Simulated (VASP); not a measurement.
## Si2Sb5Se: single point with PBE

Crystal: Si2Sb5Se.

```xyz
8
Lattice="4.2441 0.0000 0.0000 0.0000 4.2441 0.0000 0.0000 0.0000 10.9423" Properties=species:S:1:pos:R:3 pbc="T T T"
Si    0.0000    0.0000    0.0000
Si    2.1220    2.1220    5.4711
Sb    0.0000    2.1220    2.6915
Sb    2.1220    0.0000    8.2507
Sb    2.1220    0.0000    2.6915
Sb    0.0000    2.1220    8.2507
Sb    2.1220    2.1220    0.0000
Se    0.0000    0.0000    5.4711
```

The cell was generated, and may not be a known phase.

```yaml
Program: VASP 6.6.1
Task: single point
Functional: PBE
Potentials_or_basis: VASP PAW PBE potentials, release 64 (Si, Sb, Se)
Cutoff: 500 eV
k_mesh: 4 × 4 × 2
Occupations: gaussian, width 0.2 eV
Spin: no spin polarisation
```

- Pressure: 0.1 GPa
- Largest force: 0.014 eV/Å
- Band gap on the k mesh: zero (an odd number of electrons rules out a gap without spin polarisation)

Forces in eV/Å, atoms in the order of the input:
```
Si   0.000  0.000  0.000
Si   0.000  0.000  0.000
Sb   0.000  0.000  0.014
Sb   0.000  0.000 -0.014
Sb   0.000  0.000  0.014
Sb   0.000  0.000 -0.014
Sb   0.000  0.000  0.000
Se   0.000  0.000  0.000
```

Stress tensor (GPa, compression positive):
```
0.01 0.00 0.00
0.00 0.01 0.00
0.00 0.00 0.17
```

Levels at points of the mesh, in eV from the Fermi level:
```csv
k point,band 17,band 18,band 19,band 20,band 21,band 22,band 23,band 24
"(0.00, 0.00, 0.00)",-1.21,-1.19,-1.19,-0.21,0.01,0.90,1.34,2.87
"(0.50, 0.00, 0.00)",-1.04,-0.94,-0.88,-0.87,-0.82,-0.23,0.88,1.03
"(0.50, 0.50, 0.00)",-2.07,-1.62,-1.62,-1.38,1.05,1.61,1.61,1.78
"(0.00, 0.00, 0.50)",-1.59,-1.59,-0.29,0.29,0.39,0.67,1.96,2.51
"(0.50, 0.00, 0.50)",-1.00,-0.51,-0.33,-0.20,-0.04,0.15,0.16,0.31
"(0.50, 0.50, 0.50)",-1.28,-0.30,-0.30,-0.10,0.21,0.26,0.26,0.36
```

Run time: 47 s on 1 thread of Intel(R) Xeon(R) Processor (Emerald Rapids), with other jobs on the host, peak memory 0.3 GiB.

Caveat: the k points lie up to 0.37 Å⁻¹ apart, too coarse for converged energies and pressures of a metal; spin-orbit coupling is left out, which moves the levels of the heavy elements; an odd number of electrons without spin polarisation forces a metal; a magnetic or distorted state may lie lower.
